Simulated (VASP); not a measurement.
A run of VASP 6.6.1:

File INCAR:

```
SYSTEM = ZrS2
PREC = Accurate
ENCUT = 400
EDIFF = 1E-6
ISMEAR = -1
SIGMA = 0.05
LREAL = .FALSE.
LASPH = .TRUE.
NELM = 120
ALGO = Normal
ISIF = 2
LWAVE = .FALSE.
LCHARG = .FALSE.
NBANDS = 127
GGA_COMPAT = .FALSE.
NELMDL = -8
```

The input KPOINTS:

```
Automatic mesh
0
G
  1 1 1
  0 0 0
```

Contents of POSCAR:

```
ZrS2
1.0
   11.0400000000      0.0000000000      0.0000000000
   -5.5200000000      9.5609200000      0.0000000000
    0.0000000000      0.0000000000     13.9000000000
Zr S
9 18
Direct
    0.0133292914      0.0060245248      0.1800000000
    0.0172175717      0.3213916652      0.1820719424
    0.0156156588      0.6564849408      0.1516187050
    0.3433720783     -0.0073319304      0.1754028777
    0.3406941514      0.3319136652      0.1754964029
    0.3476374440      0.6596227141      0.1764028777
    0.6808171903      0.0109822067      0.1672877698
    0.6713471915      0.3399045280      0.1743381295
    0.6804167539      0.6669023483      0.2071510791
    0.2190857668      0.1146751568      0.2748057554
    0.1159597789      0.2249992679      0.0658633094
    0.2324468024      0.4400204164      0.2867410072
    0.1338541730      0.5602808098      0.0677482014
    0.2137151056      0.7700932546      0.2694388489
    0.1106278598      0.8975600674      0.0664388489
    0.5612743918      0.1271321170      0.2798992806
    0.4592707014      0.2425812579      0.0785539568
    0.5570743509      0.4276994264      0.2857122302
    0.4588264960      0.5589211080      0.0897985612
    0.5444257547      0.7953732486      0.2800359712
    0.4285658451      0.8845592265      0.0717122302
    0.8771953848      0.1051154073      0.2771510791
    0.7844811774      0.2248319199      0.0794460432
    0.8979547627      0.4598406848      0.2576834532
    0.7789298171      0.5745263008      0.0713812950
    0.9049771572      0.7913673580      0.2859712230
    0.7254208939      0.8541751212      0.0830071942
```

Potentials or basis: VASP PAW LDA potentials, release 64 (Zr_sv, S).

The run is started by

```bash
$ cat potpaw_LDA.64/Zr_sv/POTCAR potpaw_LDA.64/S/POTCAR > POTCAR
$ mpirun -np 1 vasp_gam > vasp.out
```

Hardware: 1 thread of Intel(R) Xeon(R) 6975P-C (Granite Rapids), on a shared host.

Problem. Estimate the wall time of this run.

Solution. Wall time 2.9 min on 1 thread of Intel(R) Xeon(R) 6975P-C (Granite Rapids), with other jobs on the host, peak memory 0.65 GiB. Counts: scf iterations 26, k points 1.
